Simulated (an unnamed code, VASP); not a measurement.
## SrCd: VASP beside the unnamed code

```xyz
2
Lattice="4.0030 0.0000 0.0000 0.0000 4.0030 0.0000 0.0000 0.0000 4.0030" Properties=species:S:1:pos:R:3 pbc="T T T"
Sr    2.0015    2.0015    2.0015
Cd    0.0000    0.0000    0.0000
```

Alike in both runs: task electric field gradients; functional LDA; k mesh 10 × 10 × 10; occupations fermi-dirac, width 0.08 eV; no spin polarisation.

```csv
,VASP,unnamed code
version,VASP 6.6.1,unnamed code
potentials or method,"VASP PAW LDA potentials, release 64 (Sr_sv, Cd)","PAW with the unnamed code's default frozen-core files, scalar-relativistic"
plane-wave cutoff (eV),520,420
valence electrons in the cell,22,30
```

VASP gave:

| Quantity | Value |
| --- | --- |
| pressure (GPa) | -2.0 |

Q: Estimate the unnamed code's values.

A: Pressure (GPa): -2.1.

LDA's correlation is that of Perdew and Zunger in VASP and of Perdew and Wang (1992) in the unnamed code. VASP's potentials hold 22 valence electrons a cell and the unnamed code's 30, so a difference there can come from the potentials and not from the codes.

Time and hardware:

|  | VASP | unnamed code |
| --- | --- | --- |
| wall time | not given | 23 s |
| run on | 1 core | 1 thread |
| processor | virtual AMD Turin | Arm Neoverse N1 |
| launch command | `mpirun -np 1 vasp_std > vasp.out` | `dft run input.yaml --threads 1 --pin off --max-ram 3072MiB --backend cpu --events-out ev --progress --plain --runs-dir out` |

Each time is that of a single run on a shared host, so it is rough. A run may also have computed things that aren't shown. The unnamed code was a development build. These times show the scale of the cost.
